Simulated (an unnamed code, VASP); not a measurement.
**N: VASP beside the unnamed code**

```
CELL_PARAMETERS angstrom
4.08406 0.00000 0.00000
0.00000 4.08406 0.00000
0.00000 0.00000 5.34591
ATOMIC_POSITIONS crystal
N 0.90428 0.90428 0.00000
N 0.59572 0.40427 0.50000
N 0.09573 0.09573 0.00000
N 0.40427 0.59572 0.51500
```

Alike in both runs: task single point; functional r2SCAN; k mesh 3 × 3 × 2; no spin polarisation.

|  | VASP | unnamed code |
| --- | --- | --- |
| version | VASP 6.6.1 | unnamed code |
| potentials or method | VASP PAW PBE potentials, release 64 (N_h), cutoff 1460 eV | plane waves, PAW |
| occupations | gaussian, width 0.01 eV | fixed |
| valence electrons in the cell | 20 | 20 |

|  | VASP | unnamed code | unnamed code less VASP |
| --- | --- | --- | --- |
| rms of the force components (eV/Å) | 1.195 | 1.170 | -0.0247 |

VASP's potentials were made for PBE, not for r2SCAN. Atom by atom the forces differ by 0.025 eV/Å (rms over components).

The k mesh is coarse, so the values compare programs but aren't converged.
